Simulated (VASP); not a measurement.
Wanted: the native input for a VASP 6.6.1 run.

| Quantity | Value |
| --- | --- |
| Task | single point |
| Functional | r2SCAN |
| Potentials or basis | VASP PAW PBE potentials, release 64 (Si, O) |
| Cutoff | 580 eV |
| k mesh | 12 × 12 × 1 |
| Occupations | gaussian, width 0.01 eV |
| Spin | no spin polarisation |
| Dipole correction | yes |
| Further INCAR settings | ALGO = Normal; EDIFF = 1e-06; NBANDS = 15 |

The system is SiO2, a slab with vacuum.

```
CELL_PARAMETERS angstrom
2.59897 0.00000 0.00000
-1.29949 2.25077 0.00000
0.00000 0.00000 28.12908
ATOMIC_POSITIONS crystal
Si 0.33333 0.66667 0.31995
O 0.66667 0.33333 0.35799
O 0.66667 0.33333 0.28191
```

These files were run (other wordings do the same):

POSCAR

```
SiO2
1.0
    2.5989703238      0.0000000000      0.0000000000
   -1.2994851619      2.2507743241      0.0000000000
    0.0000000000      0.0000000000     28.1290830376
Si O
1 2
Direct
    0.3333333333      0.6666666667      0.3199535508
    0.6666666667      0.3333333333      0.3579923269
    0.6666666667      0.3333333333      0.2819147748
```

INCAR.step1

```
SYSTEM = SiO2
PREC     = Accurate       ! precision mode
ENCUT    = 580            ! plane-wave cutoff, eV
ISMEAR   = 0              ! smearing method
SIGMA    = 0.01           ! smearing width, eV
LREAL    = .FALSE.        ! projectors in reciprocal space
LASPH    = .TRUE.         ! aspherical terms in the spheres
NELM     = 120            ! most SCF steps
LDIPOL   = .TRUE.       
IDIPOL   = 3            
DIPOL    = 0.5 0.5 0.320
NBANDS   = 15             ! bands
GGA      = PE             ! functional
ALGO     = Normal         ! electronic algorithm
EDIFF    = 1E-5           ! SCF threshold, eV
LWAVE    = .TRUE.         ! write WAVECAR
LCHARG   = .FALSE.        ! write CHGCAR
GGA_COMPAT= .FALSE.      
NELMDL   = -8
```

INCAR.step2

```
SYSTEM = SiO2
PREC     = Accurate       ! precision mode
ENCUT    = 580            ! plane-wave cutoff, eV
EDIFF    = 1E-6           ! SCF threshold, eV
ISMEAR   = 0              ! smearing method
SIGMA    = 0.01           ! smearing width, eV
LREAL    = .FALSE.        ! projectors in reciprocal space
LASPH    = .TRUE.         ! aspherical terms in the spheres
NELM     = 120            ! most SCF steps
ALGO     = Normal         ! electronic algorithm
ISIF     = 2              ! what is computed and relaxed
LWAVE    = .FALSE.        ! write WAVECAR
LCHARG   = .FALSE.        ! write CHGCAR
LDIPOL   = .TRUE.       
IDIPOL   = 3            
DIPOL    = 0.5 0.5 0.320
METAGGA  = R2SCAN         ! meta-GGA
LMIXTAU  = .TRUE.       
NBANDS   = 15             ! bands
ISTART   = 1            
GGA_COMPAT= .FALSE.
```

KPOINTS

```
Automatic mesh
0
G
  12 12 1
  0 0 0
```

Potentials or basis: VASP PAW PBE potentials, release 64 (Si, O).

Launch:

```console
$ cat potpaw_PBE.64/Si/POTCAR potpaw_PBE.64/O/POTCAR > POTCAR
$ cp INCAR.step1 INCAR
$ mpirun -np 1 vasp_std > vasp.out
$ cp INCAR.step2 INCAR
$ mpirun -np 1 vasp_std > vasp.out
```

It gave:

```json
{"Largest force": "0.041 eV/Å", "Band gap on the k mesh": "4.22 eV (least direct gap 4.90 eV)"}
```

Caveat: the PAW data sets were made with another functional, which shifts forces and pressure a little.

It took 4.2 min on 1 thread of Intel Xeon 8481C, on a shared host, peak memory 0.33 GiB.
